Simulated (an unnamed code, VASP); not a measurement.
## PC2: VASP beside the unnamed code

The input INCAR:

```
SYSTEM = PC2
ALGO = Normal
EDIFF = 1E-7
EDIFFG = -0.08
ENCUT = 1300
GGA = PE
GGA_COMPAT = .FALSE.
IBRION = 2
ISIF = 3
ISMEAR = 0
LASPH = .TRUE.
LCHARG = .FALSE.
LREAL = .FALSE.
LWAVE = .FALSE.
NELM = 120
NELMIN = 4
NSW = 36
PREC = Accurate
SIGMA = 0.2
```

Contents of KPOINTS:

```
k-points
0
G
  8 8 8
  0 0 0
```

Contents of POSCAR:

```
PC2
1.0
    1.4834904500      0.8564936100      5.4484079800
   -1.4834904500      0.8564936100      5.4484079800
    0.0000000000     -1.7129872300      5.4484079800
P C
1 2
Direct
    0.0000000000      0.0000000000      0.0000000000
    0.2500000000      0.2500000000      0.2500000000
    0.7500000000      0.7500000000      0.7500000000
```

Input for the unnamed code:

```yaml
crystal:
  lattice:
    - [1.48349045, 0.85649361, 5.44840798]
    - [-1.48349045, 0.85649361, 5.44840798]
    - [0.0, -1.71298723, 5.44840798]
  atoms:
    - { symbol: P, position: [0.0, 0.0, 0.0] }
    - { symbol: C, position: [0.25, 0.25, 0.25] }
    - { symbol: C, position: [0.75, 0.75, 0.75] }
basis:
  ecutwfc: 420
kpoints:
  mp_grid: { grid: [8, 8, 8] }
hamiltonian:
  xc: pbe
scf:
  occupations: { method: gaussian, width: 0.2 }
  lower_state_search: "off"
output:
  forces: true
  stress: true
  eigenvalues: true
relax:
  adjacent_minimum: "off"
  f_tol: 0.08
  max_steps: 16
  cell: { stress_tol: 0.8 }
```

Change from the starting cell: species swapped into the TaS2 type (R-3m, No. 166).

Alike in both runs: task relaxation of cell and atoms; functional PBE; k mesh 8 × 8 × 8; occupations gaussian, width 0.2 eV; no spin polarisation.

|  | VASP | unnamed code |
| --- | --- | --- |
| version | VASP 6.6.1 | unnamed code |
| potentials or method | VASP PAW PBE potentials, release 64 (P, C_h) | scalar-relativistic, plane waves, PAW |
| plane-wave cutoff (eV) | 1300 | 420 |
| valence electrons in the cell | 13 | 13 |

The unnamed code gave:

```
gap on the k mesh at the Fermi level, each at its own relaxed structure (eV)  : none
relaxed volume (Å³/atom)                                                      : 10.83
relaxed length of the cell vector where the two differ most in proportion (Å) : 4.604
```

Task: Estimate VASP's values.

Result: gap on the k mesh at the Fermi level, each at its own relaxed structure (eV): none; relaxed volume (Å³/atom): 10.35; relaxed length of the cell vector where the two differ most in proportion (Å): 4.437.

A gap of «none» marks a metal or a gap that the smearing closes.

Noted on VASP's run: the volume moved by over 15 %.

Cost of the runs:

- unnamed code: 13 s of wall time on 1 thread of an Intel Xeon Platinum 8488C (Sapphire Rapids), started by `dft run input.yaml --threads 1 --pin off --max-ram 2560MiB --backend cpu --events-out ev --progress --plain --runs-dir out`.

Each time is that of a single run on a shared host, so it is rough. The unnamed code's time covers its whole relaxation, of 9 steps. The unnamed code was a development build.
